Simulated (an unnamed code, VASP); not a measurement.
## Two plane-wave programs on Ag

File POSCAR:

```
Ag
1.0
   -1.7159810308      1.7159810308      1.7159810308
    1.7159810308     -1.7159810308      1.7159810308
    1.7159810308      1.7159810308     -1.7159810308
Ag
1
Direct
    0.0000000000      0.0000000000      0.0000000000
```

The input INCAR.step1:

```
SYSTEM = Ag
PREC = Accurate
ENCUT = 520
ISMEAR = 0
SIGMA = 0.15
LREAL = .False.
LASPH = .True.
NELM = 100
NBANDS = 12
GGA = PE
ALGO = Normal
EDIFF = 1E-4
LWAVE = .True.
LCHARG = .False.
```

Contents of INCAR.step2:

```
SYSTEM = Ag
PREC = Accurate
ENCUT = 520
EDIFF = 1E-6
ISMEAR = 0
SIGMA = 0.15
LREAL = .False.
LASPH = .True.
NELM = 100
ALGO = Normal
ISIF = 2
LWAVE = .False.
LCHARG = .False.
METAGGA = R2SCAN
LMIXTAU = .True.
NBANDS = 12
ISTART = 1
```

File KPOINTS:

```
regular mesh
0
Gamma
  26 26 26
  0 0 0
```

Input for the unnamed code:

```yaml
crystal:
  lattice:
    - [-1.7159810308, 1.7159810308, 1.7159810308]
    - [1.7159810308, -1.7159810308, 1.7159810308]
    - [1.7159810308, 1.7159810308, -1.7159810308]
  atoms:
    - { symbol: Ag, position: [0.0, 0.0, 0.0] }
basis:
  ecutwfc: 500
kpoints:
  mp_grid: { grid: [26, 26, 26] }
hamiltonian:
  xc: r2scan
scf:
  occupations: { method: gaussian, width: 0.15 }
output:
  forces: true
  stress: true
  eigenvalues: true
```

Change from the starting cell: strain +0.050 along x and y, +0.050 along z, atoms carried along.

Alike in both runs: task single point; functional r2SCAN; k mesh 26 × 26 × 26; occupations gaussian, width 0.15 eV; no spin polarisation.

|  | VASP | unnamed code |
| --- | --- | --- |
| version | VASP 6.6.1 | unnamed code |
| potentials or method | VASP PAW PBE potentials, release 64 (Ag) | scalar-relativistic, plane waves, PAW |
| plane-wave cutoff (eV) | 520 | 500 |
| valence electrons in the cell | 11 | 19 |

|  | VASP | unnamed code | unnamed code less VASP |
| --- | --- | --- | --- |
| gap on the k mesh at the Fermi level (eV) | none | none | - |
| pressure (GPa) | -9.8 | -9.8 | +0.01 |

VASP's potentials were made for PBE, not for r2SCAN. A gap of «none» marks a metal or a gap that the smearing closes. VASP's potentials hold 11 valence electrons a cell and the unnamed code's 19, so a difference there can come from the potentials and not from the codes.

Time and hardware:

- unnamed code: 6.6 s of wall time on 2 threads of a virtual AMD Turin (Zen 5), started by `dft run input.yaml --threads 2 --pin off --max-ram 5120MiB --backend cpu --events-out ev --progress --plain --runs-dir out`.

Each run was timed once on a shared host, so it is rough. A time includes anything else that the run computed. The unnamed code was a development build. These times show the scale of the cost.
